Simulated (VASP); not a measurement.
# Al14GeN16 (a cell with a defect) in VASP: notebook

Al14GeN16 (a cell with a defect) is run at these levels: PBE, PBE0; tasks: single point.

Program: VASP 6.6.1. These are calculated values, not measurements. Logs are shortened: lines on timing, memory, paths and dates and some standing lists are left out, and cuts for length are marked.

## 1. The cell of the first run

The cell holds a defect, 31 atoms: a = 6.260 Å, b = 6.260 Å, c = 10.035 Å, α = 90.00°, β = 90.00°, γ = 120.00°.

## 2. Single point, PBE

File INCAR:

```
  ALGO = Normal
  EDIFF = 1E-6
  ENCUT = 520
  GGA = PE
  GGA_COMPAT = False
  ISIF = 2
  ISMEAR = -1
  LASPH = True
  LCHARG = False
  LREAL = Auto
  LWAVE = False
  NBANDS = 89
  NELECT = 138.0
  NELM = 120
  PREC = Accurate
  SIGMA = 0.01
```

File KPOINTS:

```
k-points
0
Gamma
  1 1 1
```

File POSCAR:

```
Al14GeN16
1.0
    6.2595139300      0.0000000600      0.0000000000
   -3.1297570200      5.4208980500      0.0000000000
    0.0000000000      0.0000000000     10.0348065100
Ge N Al
1 16 14
Direct
    0.3014697997      0.3176445980      0.3448310634
    0.3331152872      0.1514752671      0.4841345964
    0.1463498383      0.3380447251      0.1931922651
    0.3374818957      0.1529702223      0.9371584784
    0.1658353079      0.3254193261      0.7546195328
    0.3646144823      0.6382228454      0.4105728392
    0.1407223094      0.8039752734      0.1784521703
    0.3431463083      0.6740680134      0.9472905123
    0.1745968756      0.8152577209      0.6866418394
    0.7916741898      0.1395707769      0.4276357492
    0.6479024805      0.3548015372      0.1978034153
    0.8199065959      0.1694095595      0.9488209853
    0.6748156341      0.3318953692      0.6918544960
    0.8509203050      0.6623592467      0.4452367861
    0.6737204656      0.8473464945      0.1835188350
    0.8308331583      0.6698471207      0.9327780252
    0.6699347112      0.8315264220      0.6859908054
    0.3358351065      0.1580092398      0.7405753158
    0.1670441877      0.3261002095      0.9656355596
    0.3352276137      0.6864963970      0.2227793827
    0.1808382655      0.8074807806      0.4923922544
    0.3409730923      0.6611937628      0.7547035404
    0.1637537020      0.8316347123      0.9989048608
    0.8069001038      0.1750514293      0.2451265002
    0.6803062947      0.3249622005      0.5020912954
    0.8307796475      0.1631397495      0.7539324244
    0.6537150099      0.3358491423      1.0070538968
    0.8361462721      0.6775574667      0.2452508673
    0.6814579104      0.8316972423      0.4906340740
    0.8386231871      0.6634634919      0.7430739190
    0.6726740789      0.8400609858      0.9978401666
```

Potentials or basis: VASP PAW PBE potentials, release 64 (Ge_d, N, Al).

Started as:

```sh
cat potpaw_PBE.64/Ge_d/POTCAR potpaw_PBE.64/N/POTCAR potpaw_PBE.64/Al/POTCAR > POTCAR
mpirun -np 1 vasp_gam > vasp.out
```

OUTCAR:

```text
EDIFF = 1E-6
   ENCUT = 520
   GGA = PE
   ISIF = 2
   ISMEAR = -1
   LASPH = True
   LREAL = Auto
   NELECT = 138.0
   NELM = 120
   PREC = Accurate

 ion  position               nearest neighbor table
   1  0.301  0.318  0.345-   2 1.81   3 1.84   6 1.96  20 2.53  25 2.83  24 2.94  28 3.12
   2  0.333  0.151  0.484-   1 1.81  21 1.87  25 1.89
   3  0.146  0.338  0.193-   1 1.84  24 1.91  20 1.91  19 2.29
   4  0.337  0.153  0.937-  23 1.85  27 1.86  19 1.88  18 1.97
   5  0.166  0.325  0.755-  26 1.82  22 1.82  18 1.83  19 2.12
   6  0.365  0.638  0.411-  29 1.91  20 1.93   1 1.96  21 2.08
   7  0.141  0.804  0.178-  20 1.77  28 1.79  23 1.81
   8  0.343  0.674  0.947-  31 1.86  19 1.90  23 1.90  22 1.93
   9  0.175  0.815  0.687-  22 1.87  30 1.91  18 1.94  21 1.95
  10  0.792  0.140  0.428-  25 1.79  29 1.81  24 1.84
  11  0.648  0.355  0.198-  28 1.82  24 1.90  27 1.92
  12  0.820  0.169  0.949-  31 1.86  19 1.89  27 1.90  26 1.96
  13  0.675  0.332  0.692-  26 1.87  30 1.87  18 1.90  25 1.91
  14  0.851  0.662  0.445-  21 1.85  29 1.89  25 1.92  28 2.01
  15  0.674  0.847  0.184-  31 1.86  20 1.88  24 1.89  28 1.90
  16  0.831  0.670  0.933-  31 1.90  30 1.91  23 1.92  27 1.96
  17  0.670  0.832  0.686-  22 1.91  30 1.91  26 1.92  29 1.96
  18  0.336  0.158  0.741-   5 1.83  13 1.90   9 1.94   4 1.97  19 2.90  25 3.04  26 3.09  30 3.10
                            22 3.13  21 3.14  22 3.14  23 3.14  30 3.16  26 3.18  27 3.18
  19  0.167  0.326  0.966-   4 1.88  12 1.89   8 1.90   5 2.12   3 2.29  22 2.79  26 2.80  18 2.90
                            27 3.04  31 3.09  23 3.10  23 3.19  31 3.21  20 3.24  27 3.27
  20  0.335  0.686  0.223-   7 1.77  15 1.88   3 1.91   6 1.93   1 2.53  23 2.83  31 2.91  24 3.02
                            21 3.09  28 3.10  28 3.17  19 3.24  24 3.26  29 3.28
  21  0.181  0.807  0.492-  14 1.85   2 1.87   9 1.95   6 2.08  29 3.06  25 3.08  20 3.09  22 3.11
                            28 3.12  30 3.13  18 3.14  25 3.19  29 3.20
  22  0.341  0.661  0.755-   5 1.82   9 1.87  17 1.91   8 1.93  19 2.79  31 3.03  23 3.09  26 3.10
                            30 3.11  21 3.11  18 3.13  18 3.14  30 3.15  26 3.16  29 3.23
  23  0.164  0.832  0.999-   7 1.81   4 1.85   8 1.90  16 1.92  20 2.83  28 3.04  22 3.09  31 3.10
                            19 3.10  27 3.11  30 3.11  18 3.14  27 3.15  31 3.16  19 3.19
  24  0.807  0.175  0.245-  10 1.84  15 1.89  11 1.90   3 1.91  27 2.93   1 2.94  25 2.98  20 3.02
                            28 3.06  31 3.08  29 3.10  28 3.21  20 3.26
  25  0.680  0.325  0.502-  10 1.79   2 1.89  13 1.91  14 1.92   1 2.83  24 2.98  18 3.04  30 3.04
                            26 3.04  21 3.08  29 3.09  29 3.17  21 3.19  28 3.21
  26  0.831  0.163  0.754-   5 1.82  13 1.87  17 1.92  12 1.96  19 2.80  31 3.01  25 3.04  18 3.09
                            22 3.10  30 3.11  30 3.15  22 3.16  27 3.17  18 3.18  29 3.20
  27  0.654  0.336  0.007-   4 1.86  12 1.90  11 1.92  16 1.96  24 2.93  28 3.02  19 3.04  31 3.10
                            23 3.11  23 3.15  31 3.17  26 3.17  18 3.18  30 3.19  19 3.27
  28  0.836  0.678  0.245-   7 1.79  11 1.82  15 1.90  14 2.01  29 2.98  27 3.02  23 3.04  31 3.05
                            24 3.06  20 3.10  21 3.12   1 3.12  20 3.17  24 3.21  25 3.21
  29  0.681  0.832  0.491-  10 1.81  14 1.89   6 1.91  17 1.96  28 2.98  21 3.06  30 3.09  25 3.09
                            24 3.10  25 3.17  26 3.20  21 3.20  22 3.23  20 3.28
[... 195 lines left out ...]
     AMIX_MAG =   1.60;   BMIX_MAG =  1.00
  volume/ion in A,a.u.               =      10.98        74.12
  Fermi-wavevector in a.u.,A,eV,Ry     =   1.211512  2.289425 19.970092  1.467760
  Thomas-Fermi vector in A             =   2.347025
   LORBIT       =      0    0 simple, 1 ext, 2 COOP (PROOUT), +10 PAW based schemes
   GGA     = PE    functional components
   LHFCALC =     F    Hartree Fock is set to
   AEXX    =    0.0000 exact exchange contribution
   IVDW    =     0    specifies the selected vdW correction
   LEPSILON=     F    determine dielectric tensor
   LRPA    =     F    only Hartree local field effects (RPA)
 non-spin polarized calculation
  energy-cutoff  :      520.00
  volume of cell :      340.50
 maximum number of plane-waves:      4582
 NGX is ok and might be reduce to    48
   NGX = 23   NGY = 23   NGZ = 37

 number of electron     137.9999999 magnetization

 Free energy of the ion-electron system (eV)
  ---------------------------------------------------
  ext. energy  EPLUGINS =         0.00000000
  ---------------------------------------------------
  free energy    TOTEN  =      -200.78314006 eV

  energy without entropy =     -200.78314006  energy(sigma->0) =     -200.78314006

 E-fermi :   6.9814     XC(G=0): -10.7405

 val. band max:        6.6744737879   @ k =   0.0000   0.0000   0.0000
 cond. band min:       8.5224265947   @ k =   0.0000   0.0000   0.0000
 fundamental gap:      1.8479528068
 Fermi energy:         6.9813508837

 k-point     1 :       0.0000    0.0000    0.0000
  band No.  band energies     occupation
      1     -18.6101      2.00000
      2     -18.5443      2.00000
      3     -18.4998      2.00000
      4     -18.4778      2.00000
      5     -18.3547      2.00000
      6      -9.7297      2.00000
[... 73 lines left out ...]
     80      11.6496      0.00000
     81      11.8317      0.00000
 [bands above 81 left out]

------------------------ aborting loop because EDIFF is reached ----------------------------------------

  FORCE on cell =-STRESS in cart. coord.  units (eV):
  Direction    XX          YY          ZZ          XY          YZ          ZX
  --------------------------------------------------------------------------------------
  -------------------------------------------------------------------------------------
  Total       37.9574978     38.4724364      8.9836916      3.8284990     -4.8093231      8.6063693
  in kB      178.6024049    181.0253593     42.2711987     18.0143361    -22.6294335     40.4957742
  external PRESSURE =     133.9663210 kB  Pullay stress =       0.0000000 kB

 VOLUME and BASIS-vectors are now :
 -----------------------------------------------------------------------------
  energy-cutoff  :      520.00
  volume of cell :      340.50
      direct lattice vectors                 reciprocal lattice vectors
     6.259513930  0.000000060  0.000000000     0.159756813  0.092235641  0.000000000
    -3.129757020  5.420898050  0.000000000    -0.000000002  0.184471279  0.000000000
     0.000000000  0.000000000 10.034806510     0.000000000  0.000000000  0.099653142

 POSITION                                       TOTAL-FORCE (eV/Angst)
 -----------------------------------------------------------------------------------
      0.89290      1.72192      3.46031        -0.015687     -0.036415      0.007311
      1.61106      0.82113      4.85820        -0.001193      0.005408     -0.022344
     -0.14192      1.83251      1.93865        -0.014666      0.016772      0.009877
      1.63371      0.82924      9.40420        -0.000639      0.003659     -0.001270
      0.01956      1.76407      7.57246        -0.009211     -0.008752     -0.008019
      0.28483      3.45974      4.12002         0.001069      0.000530     -0.000052
[... 23 lines left out ...]
      3.17289      3.59657      7.45660         0.010652     -0.004361      0.005510
      1.58143      4.55389     10.01313         0.002046      0.002515     -0.000008
 -----------------------------------------------------------------------------------
    total drift:                                0.008772     -0.009164      0.009317

  FREE ENERGIE OF THE ION-ELECTRON SYSTEM (eV)
  ---------------------------------------------------
  free  energy   TOTEN  =      -200.7831400597 eV

  energy  without entropy=     -200.7831400597  energy(sigma->0) =     -200.78314006
```

OSZICAR:

```text
N       E                     dE             d eps       ncg     rms          rms(c)
DAV:   1     0.136802474347E+04    0.13680E+04   -0.71285E+04   251   0.211E+03
DAV:   2     0.628535503062E+02   -0.13052E+04   -0.11562E+04   226   0.750E+02
DAV:   3    -0.223982669041E+03   -0.28684E+03   -0.28027E+03   210   0.199E+02
DAV:   4    -0.245709912301E+03   -0.21727E+02   -0.21617E+02   212   0.616E+01
DAV:   5    -0.246422441026E+03   -0.71253E+00   -0.71148E+00   212   0.109E+01    0.366E+01
DAV:   6    -0.200872497997E+03    0.45550E+02   -0.18669E+02   228   0.482E+01    0.126E+01
DAV:   7    -0.200932651863E+03   -0.60154E-01   -0.83015E+00   196   0.102E+01    0.875E+00
DAV:   8    -0.200789634848E+03    0.14302E+00   -0.99358E-01   260   0.483E+00    0.224E+00
DAV:   9    -0.200774301838E+03    0.15333E-01   -0.21701E-01   212   0.205E+00    0.771E-01
DAV:  10    -0.200780527022E+03   -0.62252E-02   -0.59111E-02   204   0.876E-01    0.486E-01
DAV:  11    -0.200782190655E+03   -0.16636E-02   -0.84281E-03   220   0.397E-01    0.217E-01
DAV:  12    -0.200782997701E+03   -0.80705E-03   -0.25705E-03   204   0.218E-01    0.655E-02
DAV:  13    -0.200783113042E+03   -0.11534E-03   -0.71261E-04   228   0.100E-01    0.401E-02
DAV:  14    -0.200783131642E+03   -0.18600E-04   -0.10828E-04   228   0.469E-02    0.153E-02
DAV:  15    -0.200783139201E+03   -0.75587E-05   -0.26725E-05   196   0.231E-02    0.610E-03
DAV:  16    -0.200783140060E+03   -0.85893E-06   -0.47625E-06   196   0.942E-03
   1 F= -.20078314E+03 E0= -.20078314E+03  d E =-.298324E-13
```

It used 94 s of CPU time on 1 thread of Intel Xeon 8481C, with other jobs on the host.

What came out:

```yaml
Free_energy: -200.7831 eV
Largest_force: 0.058 eV/Å
```

Forces in eV/Å, atoms in the order of the input:
```
Ge  -0.016 -0.036  0.007
N   -0.001  0.005 -0.022
N   -0.015  0.017  0.010
N   -0.001  0.004 -0.001
N   -0.009 -0.009 -0.008
N    0.001  0.001  0.000
N    0.023 -0.009  0.013
N    0.006  0.001  0.016
N    0.002 -0.003  0.004
N   -0.005 -0.011  0.023
N    0.014  0.015  0.005
N   -0.010 -0.008 -0.005
N   -0.003 -0.003 -0.008
N    0.008  0.001  0.001
N    0.005  0.001 -0.022
N   -0.003  0.005  0.007
N    0.001  0.006 -0.006
Al   0.006  0.004 -0.014
Al   0.005 -0.002 -0.004
Al  -0.037 -0.015 -0.041
Al  -0.014  0.019  0.003
Al   0.007 -0.001  0.013
Al   0.015 -0.008  0.020
Al   0.003  0.024 -0.025
Al   0.004  0.003  0.000
Al  -0.008  0.005  0.005
Al   0.000  0.004  0.016
Al   0.017 -0.011 -0.017
Al  -0.010  0.003  0.025
Al   0.011 -0.004  0.006
Al   0.002  0.003  0.000
```

Levels at points of the mesh, in eV from the Fermi level:
| k point | band 65 | band 66 | band 67 | band 68 | band 69 | band 70 | band 71 | band 72 | band 73 | band 74 |
| --- | --- | --- | --- | --- | --- | --- | --- | --- | --- | --- |
| (0.00, 0.00, 0.00) | -1.45 | -1.06 | -0.92 | -0.62 | -0.31 | 1.54 | 2.65 | 3.19 | 3.61 | 3.79 |

Caveat: the k points lie up to 1.16 Å⁻¹ apart, too coarse for converged energies, forces and pressures; the cell carries a net charge on a neutralising background, which shifts energy and pressure; the cell is charged against a uniform background, so pressure and absolute levels hang on convention.

## 3. Single point, PBE0

File POSCAR:

```
Al14GeN16
1.0
    6.2595139300      0.0000000600      0.0000000000
   -3.1297570200      5.4208980500      0.0000000000
    0.0000000000      0.0000000000     10.0348065100
Ge N Al
1 16 14
Direct
    0.3014698300      0.3176446400      0.3448311000
    0.3331152300      0.1514752800      0.4841345800
    0.1463499100      0.3380447900      0.1931922500
    0.3374819900      0.1529702700      0.9371584800
    0.1658352700      0.3254192400      0.7546195800
    0.3646145400      0.6382228000      0.4105728100
    0.1407222600      0.8039752700      0.1784521500
    0.3431463300      0.6740680500      0.9472905400
    0.1745968000      0.8152577200      0.6866417900
    0.7916742100      0.1395707000      0.4276357300
    0.6479024700      0.3548015500      0.1978034400
    0.8199066500      0.1694096400      0.9488209400
    0.6748155600      0.3318952800      0.6918544900
    0.8509203800      0.6623593300      0.4452368300
    0.6737204100      0.8473464500      0.1835188800
    0.8308331000      0.6698470300      0.9327780300
    0.6699346600      0.8315263700      0.6859908300
    0.3358350800      0.1580092900      0.7405753300
    0.1670442700      0.3261002900      0.9656356000
    0.3352276100      0.6864964700      0.2227793800
    0.1808382400      0.8074807100      0.4923922900
    0.3409730700      0.6611938400      0.7547035700
    0.1637537100      0.8316346700      0.9989048700
    0.8069000600      0.1750513800      0.2451265200
    0.6803063500      0.3249622600      0.5020913000
    0.8307796600      0.1631397400      0.7539324100
    0.6537149700      0.3358491200      1.0070538800
    0.8361462100      0.6775573800      0.2452508800
    0.6814580200      0.8316973100      0.4906341000
    0.8386231500      0.6634635500      0.7430739600
    0.6726741400      0.8400610100      0.9978401300
```

File INCAR.step1:

```
SYSTEM = Al14GeN16
PREC     = Accurate       ! precision mode
ENCUT    = 520            ! plane-wave cutoff, eV
EDIFF    = 1E-5           ! SCF threshold, eV
ISMEAR   = -1             ! smearing method
SIGMA    = 0.01           ! smearing width, eV
LREAL    = Auto         
LASPH    = .True.         ! aspherical terms in the spheres
NELM     = 120            ! most SCF steps
ALGO     = Normal         ! electronic algorithm
ISIF     = 2              ! what is computed and relaxed
LWAVE    = .True.         ! write WAVECAR
LCHARG   = .False.        ! write CHGCAR
GGA      = PE             ! functional
NELECT   = 138.0        
NBANDS   = 89             ! bands
GGA_COMPAT= .False.
```

File INCAR.step2:

```
SYSTEM = Al14GeN16
PREC     = Accurate       ! precision mode
ENCUT    = 520            ! plane-wave cutoff, eV
EDIFF    = 1E-6           ! SCF threshold, eV
ISMEAR   = -1             ! smearing method
SIGMA    = 0.01           ! smearing width, eV
LREAL    = Auto         
LASPH    = .True.         ! aspherical terms in the spheres
NELM     = 120            ! most SCF steps
ALGO     = Normal         ! electronic algorithm
ISIF     = 2              ! what is computed and relaxed
LWAVE    = .False.        ! write WAVECAR
LCHARG   = .False.        ! write CHGCAR
GGA      = PE             ! functional
LHFCALC  = .True.         ! exact exchange
AEXX     = 0.25           ! exact-exchange fraction
PRECFOCK = Fast         
ISTART   = 1            
NELECT   = 138.0        
NBANDS   = 89             ! bands
GGA_COMPAT= .False.
```

File KPOINTS:

```
regular mesh
0
Gamma
  1 1 1
  0 0 0
```

Potentials or basis: VASP PAW PBE potentials, release 64 (Ge_d, N, Al).

Started as:

```sh
cat potpaw_PBE.64/Ge_d/POTCAR potpaw_PBE.64/N/POTCAR potpaw_PBE.64/Al/POTCAR > POTCAR
cp INCAR.step1 INCAR
mpirun -np 1 vasp_gam > vasp.out
cp INCAR.step2 INCAR
mpirun -np 1 vasp_gam > vasp.out
```

It took 3.4 min on 1 thread of Intel Xeon (Emerald Rapids), shared host; peak memory 0.49 GiB.

Results (log left out):

| Item | Value |
| --- | --- |
| Free energy | -257.8568 eV |
| Largest force | 0.581 eV/Å |

Forces on the atoms (eV/Å):
```
Ge  -0.244  0.048  0.047
N   -0.005  0.193 -0.548
N    0.226  0.027  0.482
N   -0.003  0.018  0.013
N   -0.017 -0.006  0.007
N    0.144 -0.160 -0.161
N    0.070 -0.131 -0.014
N    0.031  0.013 -0.037
N    0.027 -0.033 -0.006
N   -0.065 -0.058  0.002
N    0.021  0.079  0.059
N    0.010 -0.049 -0.037
N    0.033 -0.003 -0.015
N   -0.024  0.003 -0.027
N   -0.037 -0.037 -0.070
N   -0.022  0.013 -0.001
N   -0.002 -0.014  0.027
Al  -0.037  0.043  0.052
Al  -0.003  0.004 -0.131
Al  -0.148  0.002 -0.026
Al  -0.134  0.093  0.066
Al  -0.034 -0.072  0.083
Al   0.026  0.020  0.123
Al  -0.010  0.023  0.052
Al   0.022 -0.077  0.020
Al   0.048  0.077  0.076
Al  -0.022 -0.035  0.021
Al   0.144 -0.031 -0.125
Al   0.003  0.059 -0.027
Al   0.028 -0.030  0.047
Al  -0.025  0.020  0.045
```

Levels at points of the mesh, in eV from the Fermi level:
```csv
k point,band 66,band 67,band 68,band 69,band 70,band 71,band 72,band 73
"(0.00, 0.00, 0.00)",-1.02,-0.80,-0.60,-0.25,3.80,4.93,5.53,5.90
```

Caveat: the k points lie up to 1.16 Å⁻¹ apart, too coarse for converged energies, forces and pressures; the cell carries a net charge on a neutralising background, which shifts energy and pressure; the cell is charged against a uniform background, so pressure and absolute levels hang on convention; the PAW data sets were made with another functional, which shifts forces and pressure a little.
